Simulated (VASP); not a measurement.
A run of VASP 6.6.1 is set up as follows.

File INCAR:

```
PREC = Accurate ; ENCUT = 600
EDIFF = 1E-6 ; ISMEAR = 0
SIGMA = 0.01 ; LREAL = False
LASPH = True ; NELM = 120
ALGO = Normal ; ISIF = 2
LWAVE = False ; LCHARG = False
GGA = PS ; NBANDS = 16
GGA_COMPAT = False
```

KPOINTS

```
regular mesh
0
Gamma
  9 9 6
```

POSCAR

```
C
1.0
    2.5200000000      0.0000000000      0.0000000000
   -1.2600000000      2.1823840175      0.0000000000
    0.0000000000      0.0000000000      4.1800000000
C
4
Direct
    0.3333333333      0.6666666667     -0.0002943926
    0.6666666667      0.3333333333      0.4997056074
    0.3333333333      0.6666666667      0.3742943926
    0.6666666667      0.3333333333      0.8742943926
```

Potentials or basis: VASP PAW PBE potentials, release 64 (C).

Command:

```console
$ cat potpaw_PBE.64/C/POTCAR > POTCAR
$ mpirun -np 1 vasp_std > vasp.out
```

(1) What does it give for the band gap on the k mesh?

(2) Predict the largest force.

Results:

(1) 3.14 eV (least direct gap 4.85 eV).

(2) 0.003 eV/Å.

Caveat: the cell stands under tension; the PAW data sets were made with another functional, which shifts forces and pressure a little.

Run time: the PBEsol single point behind this (4 atoms in its input) took 31 s of wall time on one MPI rank of Intel Xeon 8481C. The host was shared with other jobs.
